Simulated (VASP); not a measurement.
# FeBiO4 (F-43m) in VASP: single point with PBE

Aim: the single point of FeBiO4 with PBE.

All numbers are computed with VASP 6.6.1; they aren't measurements. Logs are shortened: lines on timing, memory, paths and dates and some standing lists are left out, and cuts for length are marked.

## 1. The cell of the first run

Symmetry: F-43m, No. 216, cubic system. Conventional cell: a = 7.298 Å, b = 7.298 Å, c = 7.298 Å, α = 90.00°, β = 90.00°, γ = 90.00°. Fe (site symmetry -43m) has 4 O at 1.64 Å within 2.2 Å. Bi (site symmetry -43m) has 12 O at 3.02 Å and 6 Fe at 3.65 Å within 4.0 Å. Within 2.2 Å of O (site symmetry 3m) lie 1 Fe at 1.64 Å.

The cell was generated, and may not be a known phase.

## 2. Single point, PBE, collinear spin, ferromagnetic start

File INCAR:

```
PREC = Accurate
ENCUT = 700
EDIFF = 1E-6
ISMEAR = 0
SIGMA = 0.1
LREAL = False
LASPH = True
NELM = 200
ALGO = Normal
ISIF = 2
LWAVE = False
LCHARG = True
ISPIN = 2
MAGMOM = 4 0 0 0 0 0
LORBIT = 11
LMAXMIX = 4
GGA = PE
LELF = True
LVHAR = True
NBANDS = 40
GGA_COMPAT = False
```

File KPOINTS:

```
Automatic mesh
0
Gamma
  4 4 4
```

File POSCAR:

```
FeBiO4
1.0
    0.0000000000      3.6491989826      3.6491989826
    3.6491989826      0.0000000000      3.6491989826
    3.6491989826      3.6491989826      0.0000000000
Fe Bi O
1 1 4
Direct
    0.0000000000      0.0000000000      0.0000000000
    0.5000000000      0.5000000000      0.5000000000
    0.1294293916      0.6117118252      0.1294293916
    0.1294293916      0.1294293916      0.6117118252
    0.6117118252      0.1294293916      0.1294293916
    0.1294293916      0.1294293916      0.1294293916
```

Potentials or basis: VASP PAW PBE potentials, release 64 (Fe_sv, Bi_d, O).

Launch:

```console
$ cat potpaw_PBE.64/Fe_sv/POTCAR potpaw_PBE.64/Bi_d/POTCAR potpaw_PBE.64/O/POTCAR > POTCAR
$ mpirun -np 1 vasp_std > vasp.out
```

OUTCAR:

```text
PREC = Accurate
   ENCUT = 700
   EDIFF = 1E-6
   ISMEAR = 0
   LREAL = False
   LASPH = True
   NELM = 200
   ISIF = 2
   ISPIN = 2
   LORBIT = 11
   GGA = PE

 ion  position               nearest neighbor table
   1  0.000  0.000  0.000-   6 1.64   4 1.64   5 1.64   3 1.64
   2  0.500  0.500  0.500-
   3  0.129  0.612  0.129-   1 1.64
   4  0.129  0.129  0.612-   1 1.64
   5  0.612  0.129  0.129-   1 1.64
   6  0.129  0.129  0.129-   1 1.64

  LATTYP: Found a face centered cubic cell.
 ALAT       =     7.2983979652

  Lattice vectors:

 A1 = (   0.0000000000,   3.6491989826,   3.6491989826)
 A2 = (   3.6491989826,   0.0000000000,   3.6491989826)
 A3 = (   3.6491989826,   3.6491989826,   0.0000000000)

Analysis of symmetry for initial positions (statically):
=====================================================================
 Subroutine PRICEL returns:
 Original cell was already a primitive cell.

 Routine SETGRP: Setting up the symmetry group for a
 face centered cubic supercell.

 Subroutine GETGRP returns: Found 24 space group operations
 (whereof 24 operations were pure point group operations)
 out of a pool of 48 trial point group operations.

The static configuration has the point symmetry T_d .

Analysis of symmetry for dynamics (positions and initial velocities):
=====================================================================
 Subroutine PRICEL returns:
 Original cell was already a primitive cell.

 Routine SETGRP: Setting up the symmetry group for a
 face centered cubic supercell.

 Subroutine GETGRP returns: Found 24 space group operations
 (whereof 24 operations were pure point group operations)
 out of a pool of 48 trial point group operations.

The dynamic configuration has the point symmetry T_d .

Analysis of structural, dynamic, and magnetic symmetry:
=====================================================================
 Subroutine PRICEL returns:
 Original cell was already a primitive cell.

 Routine SETGRP: Setting up the symmetry group for a
 face centered cubic supercell.

 Subroutine GETGRP returns: Found 24 space group operations
 (whereof 24 operations were pure point group operations)
 out of a pool of 48 trial point group operations.

The overall configuration has the point symmetry T_d .

 Subroutine INISYM returns: Found 24 space group operations
 (whereof 24 operations are pure point group operations),
 and found     1 'primitive' translations

[... 117 lines left out ...]
 Gauss-broadening in eV      SIGMA  =   0.10
  energy-cutoff  :      700.00
  volume of cell :       97.19
 maximum number of plane-waves:      4128
 NGX is ok and might be reduce to    48

 number of electron      55.0000006 magnetization       0.6734792

 Free energy of the ion-electron system (eV)
  ---------------------------------------------------
  ext. energy  EPLUGINS =         0.00000000
  ---------------------------------------------------
  free energy    TOTEN  =       -35.14226301 eV

  energy without entropy =      -35.12751530  energy(sigma->0) =      -35.13488915

 E-fermi :   3.9524     XC(G=0):  -9.4895

 val. band max:        3.9038827443   @ k =  -0.2500   0.5000   0.2500
 cond. band min:       4.0125869101   @ k =   0.5000   0.0000   0.0000
 fundamental gap:      0.1087041658
 Fermi energy:         3.9523928865

 spin component 1

 k-point     1 :       0.0000    0.0000    0.0000
  band No.  band energies     occupation
      1     -85.3641      1.00000
      2     -51.4585      1.00000
      3     -51.4585      1.00000
      4     -51.4584      1.00000
      5     -20.1531      1.00000
      6     -20.1531      1.00000
[... 325 lines left out ...]
     38      14.8505      0.00000
     39      15.6973      0.00000
 Fermi energy:         3.9523928865

 spin component 2

 k-point     1 :       0.0000    0.0000    0.0000
  band No.  band energies     occupation
      1     -84.7161      1.00000
      2     -50.8343      1.00000
      3     -50.8343      1.00000
      4     -50.8342      1.00000
      5     -20.1646      1.00000
      6     -20.1646      1.00000
[... 325 lines left out ...]
     38      14.8362      0.00000
     39      15.6545      0.00000
 [bands above 39 left out]

------------------------ aborting loop because EDIFF is reached ----------------------------------------

  FORCE on cell =-STRESS in cart. coord.  units (eV):
  Direction    XX          YY          ZZ          XY          YZ          ZX
  --------------------------------------------------------------------------------------
  -------------------------------------------------------------------------------------
  Total        0.0589522      0.0589522      0.0589522      0.0000000     -0.0000000      0.0000000
  in kB        0.9718246      0.9718246      0.9718246      0.0000000     -0.0000000      0.0000000
  external PRESSURE =       0.9718246 kB  Pullay stress =       0.0000000 kB

 VOLUME and BASIS-vectors are now :
 -----------------------------------------------------------------------------
  energy-cutoff  :      700.00
  volume of cell :       97.19
      direct lattice vectors                 reciprocal lattice vectors
     0.000000000  3.649198983  3.649198983    -0.137016371  0.137016371  0.137016371
     3.649198983  0.000000000  3.649198983     0.137016371 -0.137016371  0.137016371
     3.649198983  3.649198983  0.000000000     0.137016371  0.137016371 -0.137016371

 POSITION                                       TOTAL-FORCE (eV/Angst)
 -----------------------------------------------------------------------------------
      0.00000      0.00000      0.00000         0.000000      0.000000      0.000000
      3.64920      3.64920      3.64920         0.000000      0.000000      0.000000
      2.70457      0.94463      2.70457        -0.033509      0.033509     -0.033509
      2.70457      2.70457      0.94463        -0.033509     -0.033509      0.033509
      0.94463      2.70457      2.70457         0.033509     -0.033509     -0.033509
      0.94463      0.94463      0.94463         0.033509      0.033509      0.033509
 -----------------------------------------------------------------------------------
    total drift:                                0.000002      0.000002      0.000001

  FREE ENERGIE OF THE ION-ELECTRON SYSTEM (eV)
  ---------------------------------------------------
  free  energy   TOTEN  =       -35.1422630068 eV

  energy  without entropy=      -35.1275152969  energy(sigma->0) =      -35.13488915

 total charge

# of ion       s       p       d       tot
------------------------------------------
    1        2.267   6.127   5.514  13.908
    2        1.623   0.797   9.918  12.338
    3        1.607   3.298   0.000   4.905
    4        1.607   3.298   0.000   4.905
    5        1.607   3.298   0.000   4.905
    6        1.607   3.298   0.000   4.905
--------------------------------------------------
tot         10.317  20.116  15.432  45.865

 magnetization (x)

# of ion       s       p       d       tot
------------------------------------------
    1        0.002   0.001   0.526   0.528
    2        0.001  -0.041   0.000  -0.040
    3       -0.000   0.041   0.000   0.041
    4       -0.000   0.041   0.000   0.041
    5       -0.000   0.041   0.000   0.041
    6       -0.000   0.041   0.000   0.041
--------------------------------------------------
tot          0.002   0.122   0.526   0.651
```

stdout:

```text
POSCAR found type information on POSCAR FeBiO
 POSCAR found :  3 types and       6 ions
 scaLAPACK will be used
 LDA part: xc-table for (Slater+PW92), standard interpolation
 POSCAR, INCAR and KPOINTS ok, starting setup
 FFT: planning ... GRIDC
 FFT: planning ... GRID_SOFT
 FFT: planning ... GRID
 WAVECAR not read
 entering main loop
```

Run time: 2.6 min. Hardware: 1 thread of Intel Xeon Platinum 8259CL at 2.50GHz (Skylake/Cascade Lake), shared host; peak memory 0.44 GiB.

Results:

```
Free energy                                           : -35.1423 eV
Pressure                                              : 0.1 GPa
Largest force                                         : 0.058 eV/Å
Net moment                                            : 0.67 μB per cell
Site moments                                          : Fe +0.53; Bi -0.04; O +0.04 μB
Valence electrons inside the program's atomic spheres : Fe 13.91; Bi 12.34; O 4.91
```

Forces on the atoms (eV/Å):
```
Fe   0.000  0.000  0.000
Bi   0.000  0.000  0.000
O   -0.034  0.034 -0.034
O   -0.034 -0.034  0.034
O    0.034 -0.034 -0.034
O    0.034  0.034  0.034
```

Levels at points of the mesh, in eV from the Fermi level:
Spin up:
| k point | band 25 | band 26 | band 27 | band 28 | band 29 | band 30 | band 31 | band 32 |
| --- | --- | --- | --- | --- | --- | --- | --- | --- |
| (0.00, 0.00, 0.00) | -1.63 | -1.63 | -0.31 | -0.31 | 0.72 | 0.72 | 0.72 | 2.43 |
| (0.50, 0.00, 0.00) | -2.68 | -1.62 | -0.67 | -0.67 | 0.09 | 1.16 | 1.95 | 1.95 |
| (0.50, 0.50, 0.00) | -2.56 | -2.56 | -0.05 | 0.37 | 0.38 | 1.18 | 1.18 | 1.50 |
Spin down:
```csv
k point,band 25,band 26,band 27,band 28,band 29,band 30
"(0.00, 0.00, 0.00)",-1.50,-1.50,0.30,0.30,0.70,0.70
"(0.50, 0.00, 0.00)",-2.56,-1.49,-0.22,-0.22,0.06,1.41
"(0.50, 0.50, 0.00)",-2.43,-2.43,0.45,0.50,0.94,1.22
```

Caveat: the k points lie up to 0.37 Å⁻¹ apart; spin-orbit coupling is left out, which moves the levels of the heavy elements; a cell with one magnetic atom can't hold antiferromagnetic order, which such compounds often take; semilocal functionals often make such compounds metallic where correlation or magnetic order opens a gap, which also shifts bond lengths. With open d or f shells a metallic result of PBE can be an artefact of self-interaction; +U or a hybrid may open a gap.
